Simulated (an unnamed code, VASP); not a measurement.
# Two plane-wave programs on Ag

The input INCAR:

```
PREC     = Accurate       # precision mode
ENCUT    = 630            # plane-wave cutoff, eV
EDIFF    = 1E-6           # SCF threshold, eV
ISMEAR   = 0              # smearing method
SIGMA    = 0.15           # smearing width, eV
LREAL    = False          # projectors in reciprocal space
LASPH    = True           # aspherical terms in the spheres
NELM     = 120            # most SCF steps
ALGO     = Normal         # electronic algorithm
ISIF     = 2              # what is computed and relaxed
LWAVE    = False          # write WAVECAR
LCHARG   = False          # write CHGCAR
GGA      = PS             # functional
NBANDS   = 26             # bands
GGA_COMPAT= False
```

KPOINTS

```
regular mesh
0
Gamma
  10 10 10
```

File POSCAR:

```
Ag
1.0
    0.0000000000     -3.2251146571      0.0000000000
   -3.2251146571      0.0000000000      0.0000000000
    0.0000000000      0.0000000000     -3.2251146571
Ag
2
Direct
    0.4173050382      0.7015473585      0.4735927836
    0.0826949618     -0.2015473585      0.0264072164
```

Input for the unnamed code:

```yaml
crystal:
  lattice:
    - [0.0, -3.2251146571, 0.0]
    - [-3.2251146571, 0.0, 0.0]
    - [0.0, 0.0, -3.2251146571]
  atoms:
    - { symbol: Ag, position: [0.4173050382, 0.7015473585, 0.4735927836] }
    - { symbol: Ag, position: [0.0826949618, -0.2015473585, 0.0264072164] }
basis:
  ecutwfc: 420
kpoints:
  mp_grid: { grid: [10, 10, 10] }
hamiltonian:
  xc: pbesol
scf:
  occupations: { method: gaussian, width: 0.15 }
output:
  forces: true
  stress: true
  eigenvalues: true
```

Change from the starting cell: all atoms moved at random, sigma 0.4 Å a component.

Alike in both runs: task single point; functional PBEsol; k mesh 10 × 10 × 10; occupations gaussian, width 0.15 eV; no spin polarisation.

```csv
,VASP,unnamed code
version,VASP 6.6.1,unnamed code
potentials or method,"VASP PAW PBE potentials, release 64 (Ag_sv_GW)","scalar-relativistic, plane waves, PAW"
plane-wave cutoff (eV),630,420
valence electrons in the cell,38,38
```

```tsv
	VASP	unnamed code	unnamed code less VASP
gap on the k mesh at the Fermi level (eV)	none	none	-
rms of the force components (eV/Å)	17.555	17.332	-0.2230
```

VASP's potentials were made for PBE, not for PBEsol. Atom by atom the forces differ by 0.228 eV/Å (rms over components). A gap of «none» marks a metal or a gap that the smearing closes. With one functional, cell and mesh, what is left measures potentials, basis and numerics.

How long it took:

- unnamed code: 8 s of wall time on 2 threads of an Arm Neoverse V2, started by `dft run input.yaml --threads 2 --pin off --max-ram 5120MiB --backend cpu --events-out ev --progress --plain --runs-dir out`.

Each run was timed once on a shared host, so it is rough. A run may also have computed things that aren't shown. The unnamed code was a development build. These times show the scale of the cost.
